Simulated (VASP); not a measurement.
Ga2AsP: G0W0 quasiparticle levels with PBE

Crystal: Ga2AsP.

```xyz
4
Lattice="3.9313 0.0000 0.0000 0.0000 3.9313 0.0000 0.0000 0.0000 5.5532" Properties=species:S:1:pos:R:3 pbc="T T T"
P     0.0000    0.0000    0.0000
Ga    0.0000    1.9657    4.2122
Ga    1.9657    0.0000    1.3410
As    1.9657    1.9657    2.7766
```

```
Program                         : VASP 6.6.1
Task                            : G0W0 quasiparticle levels
Functional                      : PBE
Potentials or basis             : VASP PAW PBE potentials, release 64 (P_GW, Ga_d_GW, As_GW)
Cutoff                          : 500 eV
k mesh                          : 4 × 4 × 4
Occupations                     : gaussian, width 0.01 eV
Spin                            : no spin polarisation
Dipole correction               : no
GW scheme                       : G0W0
GW iterations                   : 1
Cutoff of the response function : 180
Frequency points                : 48
Empty bands                     : 470
Further INCAR settings          : ALGO = EVGW0; EDIFF = 1e-08; NBANDS = 488
```

The quasiparticle gap is 1.77 eV and the least direct quasiparticle gap is 1.92 eV. The band gap of the starting levels on the mesh is 1.07 eV and the least direct gap of the starting levels on the mesh is 1.07 eV.

Run time: 53 min on 1 thread of Intel(R) Xeon(R) 6975P-C (Granite Rapids), on a shared host, peak memory 2.1 GiB.

Caveat: the k points lie up to 0.40 Å⁻¹ apart; bands, screening cutoff and mesh are small and nothing is extrapolated, so the quasiparticle values aren't converged.
